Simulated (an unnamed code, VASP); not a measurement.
**One calculation of LiH3, two programs**

File INCAR:

```
PREC = Accurate ; ENCUT = 1230
EDIFF = 1E-7 ; ISMEAR = 0
SIGMA = 0.1 ; LREAL = F
LASPH = T ; NELM = 120
ALGO = Normal ; ISIF = 3
LWAVE = F ; LCHARG = F
GGA = PE ; IBRION = 2
NSW = 90 ; EDIFFG = -0.04
GGA_COMPAT = F ; NELMIN = 4
```

File KPOINTS:

```
regular mesh
0
Gamma
  6 6 4
```

Contents of POSCAR:

```
LiH3
1.0
    4.6618315558      0.0000000000      0.0000000000
   -2.3309157779      4.0372645555      0.0000000000
    0.0000000000      0.0000000000      3.7489761158
Li H
2 6
Direct
    0.3333333333      0.6666666667      0.1666666667
    0.6666666667      0.3333333333      0.6666666667
    0.3333333333      0.4080665599      0.4252667734
    0.0747332266      0.6666666667      0.4252667734
    0.5919334401      0.9252667734      0.4252667734
    0.6666666667      0.0747332266      0.9252667734
    0.4080665599      0.3333333333      0.9252667734
    0.9252667734      0.5919334401      0.9252667734
```

Input for the unnamed code:

```yaml
crystal:
  lattice:
    - [4.6618315558, 0.0, 0.0]
    - [-2.3309157779, 4.0372645555, 0.0]
    - [0.0, 0.0, 3.7489761158]
  atoms:
    - { symbol: Li, position: [0.3333333333, 0.6666666667, 0.1666666667] }
    - { symbol: Li, position: [0.6666666667, 0.3333333333, 0.6666666667] }
    - { symbol: H, position: [0.3333333333, 0.4080665599, 0.4252667734] }
    - { symbol: H, position: [0.0747332266, 0.6666666667, 0.4252667734] }
    - { symbol: H, position: [0.5919334401, 0.9252667734, 0.4252667734] }
    - { symbol: H, position: [0.6666666667, 0.0747332266, 0.9252667734] }
    - { symbol: H, position: [0.4080665599, 0.3333333333, 0.9252667734] }
    - { symbol: H, position: [0.9252667734, 0.5919334401, 0.9252667734] }
basis:
  ecutwfc: 420
kpoints:
  mp_grid: { grid: [6, 6, 4] }
hamiltonian:
  xc: pbe
scf:
  occupations: { method: gaussian, width: 0.1 }
  lower_state_search: "off"
output:
  forces: true
  stress: true
  eigenvalues: true
relax:
  adjacent_minimum: "off"
  f_tol: 0.04
  max_steps: 70
  cell: { stress_tol: 0.4 }
```

Alike in both runs: task relaxation of cell and atoms; functional PBE; k mesh 6 × 6 × 4; occupations gaussian, width 0.1 eV; no spin polarisation.

|  | VASP | unnamed code |
| --- | --- | --- |
| version | VASP 6.6.1 | unnamed code |
| potentials or method | VASP PAW PBE potentials, release 64 (Li_sv, H_h), cutoff 1230 eV | scalar-relativistic, plane waves, PAW |
| valence electrons in the cell | 12 | 12 |

```csv
,VASP,unnamed code,unnamed code less VASP
"gap on the k mesh at the Fermi level, each at its own relaxed structure (eV)",none,none,-
relaxed volume (Å³/atom),7.38,9.28,+1.895
relaxed length of the cell vector where the two differ most in proportion (Å),5.328,5.787,+0.4585
```

A gap of «none» marks a metal or a gap that the smearing closes. One of these differences is far larger than is usual between the two programs; its cause wasn't traced.

The k mesh is coarse, so the values compare programs but aren't converged. Noted on VASP's run: the volume moved by over 15 %.

Time and hardware:

|  | unnamed code | VASP |
| --- | --- | --- |
| wall time | 26 s | not given |
| run on | 1 thread | 1 core |
| processor | Intel Xeon 6975P-C (Granite Rapids) | Intel Xeon Platinum 8259CL (Skylake/Cascade Lake) |
| launch command | `dft run input.yaml --threads 1 --pin off --max-ram 2560MiB --backend cpu --events-out ev --progress --plain --runs-dir out` | `mpirun -np 1 vasp_std > vasp.out` |

Each time is that of a single run on a host shared with other jobs, which can slow it. The unnamed code's time covers its whole relaxation, of 19 steps. The unnamed code was a development build. These times show the scale of the cost.
